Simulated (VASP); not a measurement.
# AgB2 (P6/mmm) in VASP: notebook

Aim: see how the results for AgB2 move with the level of theory and the settings. Levels: PBE+D4, revPBE, BLYP+D3(BJ). Tasks: relaxation of shape and atoms at fixed volume, single point.

Program: VASP 6.6.1. These are calculated values, not measurements. Logs are shortened: lines on timing, memory, paths and dates and some standing lists are left out, and cuts for length are marked.

## (1) The cell of the first run

It takes space group P6/mmm (No. 191, hexagonal). The conventional cell has a = 2.960 Å, b = 2.960 Å, c = 3.728 Å, α = 90.00°, β = 90.00°, γ = 120.00°. Within 3.3 Å of Ag (site symmetry 6/mmm) lie 12 B at 2.53 Å and 6 Ag at 2.96 Å. B (site symmetry -6m2) has 3 B at 1.71 Å within 2.3 Å.

## (2) Relaxation of shape and atoms at fixed volume, PBE+D4 (9.43 Å³/atom)

The input, INCAR:

```
PREC = Accurate
ENCUT = 600
EDIFF = 1E-6
ISMEAR = 0
SIGMA = 0.05
LREAL = F
LASPH = T
NELM = 80
ALGO = Normal
ISIF = 4
LWAVE = F
LCHARG = F
GGA = PE
IVDW = 13
IBRION = 2
NSW = 60
EDIFFG = -0.04
```

The input, KPOINTS:

```
Automatic mesh
0
Gamma
  10 10 8
```

The input, POSCAR:

```
AgB2
1.0
    2.9598761950      0.0000000000      0.0000000000
   -1.4799380975      2.5633279770      0.0000000000
    0.0000000000      0.0000000000      3.7278500705
Ag B
1 2
Direct
    0.0000000000      0.0000000000      0.0000000000
    0.3333333333      0.6666666667      0.5000000000
    0.6666666667      0.3333333333      0.5000000000
```

Potentials or basis: VASP PAW PBE potentials, release 64 (Ag, B).

Command:

```bash
$ cat potpaw_PBE.64/Ag/POTCAR potpaw_PBE.64/B/POTCAR > POTCAR
$ mpirun -np 1 vasp_std > vasp.out
```

OUTCAR:

```text
PREC = Accurate
   ENCUT = 600
   EDIFF = 1E-6
   ISMEAR = 0
   LREAL = F
   LASPH = T
   NELM = 80
   ISIF = 4
   GGA = PE
   IVDW = 13
   IBRION = 2
   NSW = 60
   EDIFFG = -0.04

 ion  position               nearest neighbor table
   1  0.000  0.000  0.000-   2 2.53   3 2.53   2 2.53   3 2.53   3 2.53   3 2.53   2 2.53   2 2.53
                             3 2.53   3 2.53   2 2.53   2 2.53
   2  0.333  0.667  0.500-   3 1.71   3 1.71   3 1.71   1 2.53   1 2.53   1 2.53   1 2.53   1 2.53
                             1 2.53
   3  0.667  0.333  0.500-   2 1.71   2 1.71   2 1.71   1 2.53   1 2.53   1 2.53   1 2.53   1 2.53
                             1 2.53

  LATTYP: Found a hexagonal cell.
 ALAT       =     2.9598761950
 C/A-ratio  =     1.2594614859

  Lattice vectors:

 A1 = (   2.9598761950,   0.0000000000,   0.0000000000)
 A2 = (  -1.4799380975,   2.5633279770,   0.0000000000)
 A3 = (   0.0000000000,   0.0000000000,   3.7278500705)

Analysis of symmetry for initial positions (statically):
=====================================================================
 Subroutine PRICEL returns:
 Original cell was already a primitive cell.

 Routine SETGRP: Setting up the symmetry group for a
 hexagonal supercell.

 Subroutine GETGRP returns: Found 24 space group operations
 (whereof 24 operations were pure point group operations)
 out of a pool of 24 trial point group operations.

The static configuration has the point symmetry D_6h.

Analysis of symmetry for dynamics (positions and initial velocities):
=====================================================================
 Subroutine PRICEL returns:
 Original cell was already a primitive cell.

 Routine SETGRP: Setting up the symmetry group for a
 hexagonal supercell.

 Subroutine GETGRP returns: Found 24 space group operations
 (whereof 24 operations were pure point group operations)
 out of a pool of 24 trial point group operations.

The dynamic configuration has the point symmetry D_6h.

 Subroutine INISYM returns: Found 24 space group operations
 (whereof 24 operations are pure point group operations),
 and found     1 'primitive' translations

----------------------------------------------------------------------------------------

                                     Primitive cell

  volume of cell :      28.2837

  direct lattice vectors                    reciprocal lattice vectors
     2.959876195  0.000000000  0.000000000     0.337851969  0.195058925  0.000000000
    -1.479938098  2.563327977  0.000000000     0.000000000  0.390117850  0.000000000
     0.000000000  0.000000000  3.727850071     0.000000000  0.000000000  0.268251132

  length of vectors
     2.959876195  2.959876195  3.727850071     0.390117850  0.390117850  0.268251132

  position of ions in fractional coordinates (direct lattice)
     0.000000000  0.000000000  0.000000000
     0.333333333  0.666666667  0.500000000
     0.666666667  0.333333333  0.500000000

  ion indices of the primitive-cell ions
   primitive index   ion index
                 1           1
                 2           2
                 3           3

----------------------------------------------------------------------------------------

 KPOINTS: Automatic mesh

Automatic generation of k-mesh.
 Grid dimensions read from file:
 generate k-points for:   10   10    8

 Generating k-lattice:

  Cartesian coordinates                     Fractional coordinates (reciprocal lattice)
     0.033785197  0.019505893  0.000000000     0.100000000 -0.000000000  0.000000000
     0.000000000  0.039011785  0.000000000     0.000000000  0.100000000  0.000000000
     0.000000000  0.000000000  0.033531391     0.000000000  0.000000000  0.125000000

  Length of vectors
     0.039011785  0.039011785  0.033531391

  Shift w.r.t. Gamma in fractional coordinates (k-lattice)
     0.000000000  0.000000000  0.000000000

 Subroutine IBZKPT returns following result:
 ===========================================

 Found     70 irreducible k-points:

 Following reciprocal coordinates:
            Coordinates               Weight
  0.000000  0.000000  0.000000      1.000000
  0.100000  0.000000  0.000000      6.000000
  0.200000  0.000000  0.000000      6.000000
  0.300000  0.000000  0.000000      6.000000
  0.400000  0.000000  0.000000      6.000000
  0.500000  0.000000  0.000000      3.000000
[... 16 lines left out ...]
  0.300000  0.100000  0.125000     24.000000
  0.400000  0.100000  0.125000     24.000000
 [... further k-points ...]
   k-points           NKPTS =     70   k-points in BZ     NKDIM =     70   number of bands    NBANDS=     12
   number of dos      NEDOS =    301   number of ions     NIONS =      3
   total plane-waves  NPLWV =  17280
   dimension x,y,z NGX =    24 NGY =   24 NGZ =   30
   dimension x,y,z NGXF=    48 NGYF=   48 NGZF=   60
   ions per type =               1   2
   NGX,Y,Z   is equivalent  to a cutoff of  13.48, 13.48, 13.38 a.u.
[... 73 lines left out ...]
  Total       2.32001     2.32001     3.45916     0.00000    -0.00000     0.00000
  in kB     131.42094   131.42094   195.94971     0.00000    -0.00000     0.00000
  external pressure =      152.93 kB  Pullay stress =        0.00 kB

 VOLUME and BASIS-vectors are now :
 -----------------------------------------------------------------------------
  energy-cutoff  :      600.00
  volume of cell :       28.28
      direct lattice vectors                 reciprocal lattice vectors
     2.959876195  0.000000000  0.000000000     0.337851969  0.195058925  0.000000000
    -1.479938098  2.563327977  0.000000000     0.000000000  0.390117850  0.000000000
     0.000000000  0.000000000  3.727850071     0.000000000  0.000000000  0.268251132
[... 42 lines left out ...]
 POSITION                                       TOTAL-FORCE (eV/Angst)
 -----------------------------------------------------------------------------------
      2.94191     -0.00000      3.77352        -0.000000      0.000000      0.000000
     -0.00000      1.69851      1.88676         0.000000      0.000000      0.000000
      1.47096      0.84926      1.88676        -0.000000     -0.000000      0.000000
 -----------------------------------------------------------------------------------
    total drift:                                0.000000      0.000000     -0.000000

  FREE ENERGIE OF THE ION-ELECTRON SYSTEM (eV)
  ---------------------------------------------------
  free  energy   TOTEN  =       -15.5836678878 eV

  energy  without entropy=      -15.5831977635  energy(sigma->0) =      -15.58343283

--------------------------------------- Ionic step        3  -------------------------------------------

 number of electron      16.9999999 magnetization

 Free energy of the ion-electron system (eV)
  ---------------------------------------------------
  ext. energy  EPLUGINS =         0.00000000
  ---------------------------------------------------
  free energy    TOTEN  =       -14.31395115 eV

  energy without entropy =      -14.31338875  energy(sigma->0) =      -14.31366995

 E-fermi :   8.6816     XC(G=0): -12.6600

 val. band max:        8.6591690672   @ k =   0.1000   0.1000   0.1250
 cond. band min:       8.7533917736   @ k =   0.4000   0.1000   0.2500
 fundamental gap:      0.0942227064
 Fermi energy:         8.6815731200

 k-point     1 :       0.0000    0.0000    0.0000
  band No.  band energies     occupation
      1      -4.4039      2.00000
      2       2.3477      2.00000
      3       3.3215      2.00000
      4       3.3215      2.00000
      5       4.4778      2.00000
      6       4.4778      2.00000
      7       4.5509      2.00000
      8       9.9991      0.00000
      9       9.9991      0.00000
     10      11.0774      0.00000
     11      16.1895      0.00000
     12      16.1895      0.00000

 k-point     2 :       0.1000    0.0000    0.0000
  band No.  band energies     occupation
      1      -4.2090      2.00000
      2       2.4839      2.00000
      3       3.1971      2.00000
      4       3.4536      2.00000
      5       3.6051      2.00000
      6       4.4455      2.00000
      7       5.6348      2.00000
      8       9.2138      0.00000
      9       9.5028      0.00000
     10      11.1214      0.00000
     11      16.3860      0.00000
     12      17.0599      0.00000
[... 316 lines left out ...]
 k-point    24 :       0.4000    0.1000    0.1250
  band No.  band energies     occupation
      1      -0.6623      2.00000
      2       0.6850      2.00000
      3       2.4683      2.00000
      4       2.6239      2.00000
      5       3.7316      2.00000
      6       4.9887      2.00000
      7       5.7499      2.00000
      8       6.5835      2.00000
      9      10.1194      0.00000
     10      11.9446      0.00000
     11      14.5945      0.00000
     12      16.5106      0.00000

 [... further k-points ...]

------------------------ aborting loop because EDIFF is reached ----------------------------------------

  DFT-D4 for vdW energy calculation

  Edisp (eV):   -1.27033

  FORCE on cell =-STRESS in cart. coord.  units (eV):
  Direction    XX          YY          ZZ          XY          YZ          ZX
  --------------------------------------------------------------------------------------
  -------------------------------------------------------------------------------------
  Total       2.87335     2.87335     2.86640     0.00000    -0.00000     0.00000
  in kB     162.76560   162.76560   162.37183     0.00000    -0.00000     0.00000
  external pressure =      162.63 kB  Pullay stress =        0.00 kB

 VOLUME and BASIS-vectors are now :
 -----------------------------------------------------------------------------
  energy-cutoff  :      600.00
  volume of cell :       28.28
      direct lattice vectors                 reciprocal lattice vectors
     2.935671049  0.000000000  0.000000000     0.340637620  0.196667222  0.000000000
    -1.467835524  2.542365706  0.000000000     0.000000000  0.393334444  0.000000000
     0.000000000 -0.000000000  3.789577116     0.000000000 -0.000000000  0.263881686

 POSITION                                       TOTAL-FORCE (eV/Angst)
 -----------------------------------------------------------------------------------
     -1.46784      2.54237      0.00000         0.000000      0.000000     -0.000000
     -0.00000      1.69491      1.89479         0.000000     -0.000000      0.000000
      1.46784      0.84746      1.89479        -0.000000     -0.000000     -0.000000
 -----------------------------------------------------------------------------------
    total drift:                               -0.000000      0.000000     -0.000000

  FREE ENERGIE OF THE ION-ELECTRON SYSTEM (eV)
  ---------------------------------------------------
  free  energy   TOTEN  =       -15.5842844924 eV

  energy  without entropy=      -15.5837220944  energy(sigma->0) =      -15.58400329

 reached required accuracy - stopping structural energy minimisation
```

Wall time 20 s (1 thread of Intel Xeon 8481C, shared host); peak memory 0.17 GiB.

Results:

* Free energy: -15.5843 eV
* Energy gained by relaxing: 3.2 meV/atom
* Ionic steps: 3
* Pressure after relaxing: 16.3 GPa
* Band gap on the k mesh: zero (an odd number of electrons rules out a gap without spin polarisation)
* Dispersion energy per atom: -0.423 eV

Step by step:
```
step  energy change (eV)  largest force (eV/Å)  pressure (GPa)  volume (Å³)
   1              0.0000                0.0000           15.29        28.28
   2             -0.0088                0.0000           15.99        28.28
   3             -0.0095                0.0000           16.26        28.28
```

Final structure:
```xyz
3
Lattice="2.9357 0.0000 0.0000 -1.4678 2.5424 0.0000 0.0000 0.0000 3.7896" Properties=species:S:1:pos:R:3 pbc="T T T"
Ag   -1.4678    2.5424    0.0000
B     0.0000    1.6949    1.8948
B     1.4678    0.8475    1.8948
```

Caveat: an odd number of electrons without spin polarisation forces a metal; a magnetic or distorted state may lie lower.

(Continued in part 2 of 2.)

The gap in the log of VASP goes by the Fermi energy; the results here count the filled bands.